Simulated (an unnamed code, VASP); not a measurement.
**Al3GaN4: VASP beside the unnamed code**

```
Al Ga N
1.0
     4.40124    0.00000    0.00000
     0.00000    4.40124    0.00000
     0.00000    0.00000    4.40124
Al Ga N
3 1 4
Direct
  0.50000 0.50000 0.00000
  0.50000 0.00000 0.50000
  0.00000 0.50000 0.50000
  0.02142 0.02142 0.00000
  0.74446 0.74446 0.25554
  0.74446 0.25554 0.74446
  0.25554 0.74446 0.74446
  0.25554 0.25554 0.25554
```

Alike in both runs: task single point; functional r2SCAN; k mesh 6 × 6 × 6; occupations gaussian, width 0.05 eV; no spin polarisation.

```csv
,VASP,unnamed code
version,VASP 6.6.1,unnamed code
potentials or method,"VASP PAW PBE potentials, release 64 (Al, Ga_d, N)","scalar-relativistic, plane waves, PAW"
plane-wave cutoff (eV),520,500
valence electrons in the cell,42,42
```

VASP gave:

| Item | Value |
| --- | --- |
| gap on the k mesh at the Fermi level (eV) | 3.42 |
| least direct gap on the mesh (eV) | 3.42 |
| pressure (GPa) | 0.6 |
| traceless stress, the component that is largest in VASP (GPa) | 1.77 |
| rms of the force components (eV/Å) | 0.649 |

Q: Estimate the unnamed code's values.

A: gap on the k mesh at the Fermi level (eV): 3.42; least direct gap on the mesh (eV): 3.42; pressure (GPa): 0.6; traceless stress, the component that is largest in VASP (GPa): 1.69; rms of the force components (eV/Å): 0.638.

VASP's potentials were made for PBE, not for r2SCAN. Atom by atom the forces differ by 0.033 eV/Å (rms over components).

Cost of the runs:

- unnamed code: 27 s of wall time on 2 threads of an Intel Xeon Platinum 8259CL (Skylake/Cascade Lake), started by `dft run input.yaml --threads 2 --pin off --max-ram 5120MiB --backend cpu --events-out ev --progress --plain --runs-dir out`.

Each time is that of a single run on a shared host, so it is rough. A run may also have computed things that aren't shown. The unnamed code was a development build. These times show the scale of the cost.
